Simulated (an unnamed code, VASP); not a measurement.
# One calculation of TiBH, two programs

```
CELL_PARAMETERS angstrom
-1.51271 1.80037 5.04642
1.51271 -1.80037 5.04642
1.51271 1.80037 -5.04642
ATOMIC_POSITIONS crystal
Ti 0.36010 0.11010 0.25000
Ti 0.63990 0.88990 0.75000
B 0.00000 0.50000 0.00000
B 0.00000 0.00000 0.50000
H 0.50000 0.50000 0.00000
H 0.00000 0.50000 0.50000
```

Change from the starting cell: species swapped into the CeRuRh type (Imma, No. 74).

Alike in both runs: task relaxation of cell and atoms; functional PBE; k mesh 16 × 16 × 16; occupations gaussian, width 0.1 eV; no spin polarisation.

```csv
,VASP,unnamed code
version,VASP 6.6.1,unnamed code
potentials or method,"VASP PAW PBE potentials, release 64 (Ti_sv, B, H)","scalar-relativistic, plane waves, PAW"
plane-wave cutoff (eV),600,420
valence electrons in the cell,32,32
```

|  | VASP | unnamed code | unnamed code less VASP |
| --- | --- | --- | --- |
| gap on the k mesh at the Fermi level, each at its own relaxed structure (eV) | none | none | - |
| relaxed volume (Å³/atom) | 9.18 | 9.18 | -0.006 |
| relaxed length of the cell vector where the two differ most in proportion (Å) | 5.564 | 5.558 | -0.0058 |

A gap of «none» marks a metal or a gap that the smearing closes.

Time and hardware:

- unnamed code: 5.3 min of wall time on 1 thread of an Arm Neoverse N1, started by `dft run input.yaml --threads 1 --pin off --max-ram 2560MiB --backend cpu --events-out ev --progress --plain --runs-dir out`.

Each time is that of a single run on a host shared with other jobs, which can slow it. The unnamed code's time covers its whole relaxation, of 4 steps. The unnamed code was a development build.
